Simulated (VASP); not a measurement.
# GaN in VASP: further runs, part 2 of 2

VASP 6.6.1. Earlier steps stand in the parts before.

## (3) Single point, r2SCAN

This run uses another cell than the first one.

File POSCAR:

```
GaN
1.0
    3.0650000000      0.0000000000      0.0000000000
   -1.5325000000      2.6543678626      0.0000000000
    0.0000000000      0.0000000000     28.0000000000
Ga N
1 1
Direct
    0.3333333333      0.6666666667      0.5000000000
    0.6666666667      0.3333333333      0.5000000000
```

File INCAR.step1:

```
PREC     = Accurate       # precision mode
ENCUT    = 580            # plane-wave cutoff, eV
ISMEAR   = 0              # smearing method
SIGMA    = 0.02           # smearing width, eV
LREAL    = F              # projectors in reciprocal space
LASPH    = T              # aspherical terms in the spheres
NELM     = 120            # most SCF steps
LDIPOL   = T            
IDIPOL   = 3            
DIPOL    = 0.5 0.5 0.500
NBANDS   = 16             # bands
GGA      = PE             # functional
ALGO     = Normal         # electronic algorithm
EDIFF    = 1E-5           # SCF threshold, eV
LWAVE    = T              # write WAVECAR
LCHARG   = F              # write CHGCAR
GGA_COMPAT= F            
NELMDL   = -8
```

File INCAR.step2:

```
PREC     = Accurate       # precision mode
ENCUT    = 580            # plane-wave cutoff, eV
EDIFF    = 1E-6           # SCF threshold, eV
ISMEAR   = 0              # smearing method
SIGMA    = 0.02           # smearing width, eV
LREAL    = F              # projectors in reciprocal space
LASPH    = T              # aspherical terms in the spheres
NELM     = 120            # most SCF steps
ALGO     = Normal         # electronic algorithm
ISIF     = 2              # what is computed and relaxed
LWAVE    = F              # write WAVECAR
LCHARG   = T              # write CHGCAR
LDIPOL   = T            
IDIPOL   = 3            
DIPOL    = 0.5 0.5 0.500
METAGGA  = R2SCAN         # meta-GGA
LMIXTAU  = T            
LELF     = T              # ELF
LVHAR    = T            
LVACPOTAV= T            
NBANDS   = 16             # bands
ISTART   = 1            
GGA_COMPAT= F
```

File KPOINTS:

```
Automatic mesh
0
Gamma
  9 9 1
```

Potentials or basis: VASP PAW PBE potentials, release 64 (Ga_d, N).

Run with:

```bash
$ cat potpaw_PBE.64/Ga_d/POTCAR potpaw_PBE.64/N/POTCAR > POTCAR
$ cp INCAR.step1 INCAR
$ mpirun -np 1 vasp_std > vasp.out
$ cp INCAR.step2 INCAR
$ mpirun -np 1 vasp_std > vasp.out
```

OUTCAR:

```text
PREC = Accurate
   ENCUT = 580
   EDIFF = 1E-6
   ISMEAR = 0
   LREAL = F
   LASPH = T
   NELM = 120
   ISIF = 2
   METAGGA = R2SCAN
   ISTART = 1

 ion  position               nearest neighbor table
   1  0.333  0.667  0.500-   2 1.77   2 1.77   2 1.77
   2  0.667  0.333  0.500-   1 1.77   1 1.77   1 1.77

  LATTYP: Found a hexagonal cell.
 ALAT       =     3.0650000000
 C/A-ratio  =     9.1353996737

  Lattice vectors:

 A1 = (   3.0650000000,   0.0000000000,   0.0000000000)
 A2 = (  -1.5325000000,   2.6543678626,   0.0000000000)
 A3 = (   0.0000000000,   0.0000000000,  28.0000000000)

Analysis of symmetry for initial positions (statically):
=====================================================================
 Subroutine PRICEL returns:
 Original cell was already a primitive cell.

 Routine SETGRP: Setting up the symmetry group for a
 hexagonal supercell.

 Subroutine GETGRP returns: Found 12 space group operations
 (whereof 12 operations were pure point group operations)
 out of a pool of 24 trial point group operations.

The static configuration has the point symmetry D_3h.

[... 152 lines left out ...]
 cond. band min:      -1.1839560117   @ k =   0.0000   0.0000   0.0000
 fundamental gap:      3.1404638986
 Fermi energy:        -4.2031753224

 k-point     1 :       0.0000    0.0000    0.0000
  band No.  band energies     occupation
      1     -21.0826      2.00000
      2     -18.0585      2.00000
      3     -18.0585      2.00000
      4     -17.5525      2.00000
      5     -17.5525      2.00000
      6     -16.9894      2.00000
[... 205 lines left out ...]
      3     -17.7316      2.00000
      4     -17.6350      2.00000
      5     -17.5656      2.00000
      6     -15.3822      2.00000
[... 8 lines left out ...]
     15       7.8890      0.00000
     16       8.1248      0.00000

------------------------ aborting loop because EDIFF is reached ----------------------------------------

 vacuum level on the upper side and lower side of the slab       (xc-potential included)        -0.031        -0.031

  FORCE on cell =-STRESS in cart. coord.  units (eV):
  Direction    XX          YY          ZZ          XY          YZ          ZX
  --------------------------------------------------------------------------------------
  -------------------------------------------------------------------------------------
  Total        5.2816080      5.2816080     -0.0235947      0.0000000      0.0000000      0.0000000
  in kB       37.1472891     37.1472891     -0.1659496      0.0000000      0.0000000      0.0000000
  external PRESSURE =      24.7095429 kB  Pullay stress =       0.0000000 kB

 VOLUME and BASIS-vectors are now :
 -----------------------------------------------------------------------------
  energy-cutoff  :      580.00
  volume of cell :      227.80
      direct lattice vectors                 reciprocal lattice vectors
     3.065000000  0.000000000  0.000000000     0.326264274  0.188368766  0.000000000
    -1.532500000  2.654367863  0.000000000     0.000000000  0.376737533  0.000000000
     0.000000000  0.000000000 28.000000000     0.000000000  0.000000000  0.035714286

 POSITION                                       TOTAL-FORCE (eV/Angst)
 -----------------------------------------------------------------------------------
     -0.00000      1.76958     14.00000         0.000000      0.000000      0.000000
      1.53250      0.88479     14.00000        -0.000000     -0.000000      0.000000
 -----------------------------------------------------------------------------------
    total drift:                                0.000000     -0.000000     -0.000000

  FREE ENERGIE OF THE ION-ELECTRON SYSTEM (eV)
  ---------------------------------------------------
  free  energy   TOTEN  =       -20.7779110840 eV

  energy  without entropy=      -20.7779110840  energy(sigma->0) =      -20.77791108

 vacuum level on the upper side and lower side of the slab         0.989         0.989
```

OUTCAR.step1:

```text
PREC = Accurate
   ENCUT = 580
   ISMEAR = 0
   LREAL = F
   LASPH = T
   NELM = 120
   GGA = PE
[... 438 lines left out ...]
     -0.00000      1.76958     14.00000        -0.000000      0.000000      0.000000
      1.53250      0.88479     14.00000         0.000000     -0.000000      0.000000
 -----------------------------------------------------------------------------------
    total drift:                                0.000005     -0.000003     -0.000000

  FREE ENERGIE OF THE ION-ELECTRON SYSTEM (eV)
  ---------------------------------------------------
  free  energy   TOTEN  =       -11.1960134395 eV

  energy  without entropy=      -11.1960134395  energy(sigma->0) =      -11.19601344

 vacuum level on the upper side and lower side of the slab         0.992         0.992
```

Run time: 6.9 min. Hardware: 1 thread of Intel Xeon 8481C, shared host; peak memory 0.42 GiB.

Results:

```
Free energy                            : -20.7779 eV
Band gap on the k mesh                 : 3.14 eV
Ionisation potential of the upper face : 5.31 eV
```

Levels at points of the mesh, in eV from the valence-band top:
| k point | band 5 | band 6 | band 7 | band 8 | band 9 | band 10 | band 11 | band 12 | band 13 | band 14 |
| --- | --- | --- | --- | --- | --- | --- | --- | --- | --- | --- |
| (0.00, 0.00, 0.00) | -13.23 | -12.66 | -3.26 | 0.00 | 0.00 | 3.14 | 5.14 | 5.36 | 5.74 | 5.76 |

Caveat: the PAW data sets were made with another functional, which shifts forces and pressure a little.
